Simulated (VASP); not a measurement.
## K2S: single point with r2SCAN

The system is K2S.

```
K S
1.0
     0.00000    3.63127    3.63127
     3.63127    0.00000    3.63127
     3.63127    3.63127    0.00000
K S
2 1
Direct
  0.25000 0.25000 0.25000
  0.75000 0.75000 0.75000
  0.00000 0.00000 0.00000
```

| Property | Result |
| --- | --- |
| Program | VASP 6.6.1 |
| Task | single point |
| Functional | r2SCAN |
| Potentials or basis | VASP PAW PBE potentials, release 64 (K_sv, S) |
| Cutoff | 550 eV |
| k mesh | 6 × 6 × 6 |
| Occupations | fermi-dirac, width 0.05 eV |
| Spin | no spin polarisation |
| Dipole correction | no |
| Further INCAR settings | ALGO = Normal; EDIFF = 1e-06; NBANDS = 19 |

```yaml
Pressure: 1.4 GPa
Band_gap_on_the_k_mesh: 2.91 eV (least direct gap 3.16 eV)
```

Levels at points of the mesh, in eV from the valence-band top:
```tsv
k point	band 10	band 11	band 12	band 13	band 14	band 15
(0.00, 0.00, 0.00)	-0.25	-0.25	-0.25	2.91	5.95	5.95
(0.50, 0.00, 0.00)	-0.63	-0.09	-0.09	5.06	5.90	6.34
(0.50, 0.50, 0.00)	-0.77	0.00	0.00	3.72	6.01	7.27
```

Run time: 2.4 min on 1 thread of Intel(R) Xeon(R) Platinum 8375C CPU @ 2.90GHz (Ice Lake) (shared host), peak memory 0.26 GiB.

Caveat: the PAW data sets were made with another functional, which shifts forces and pressure a little. A k mesh can miss the band edges.
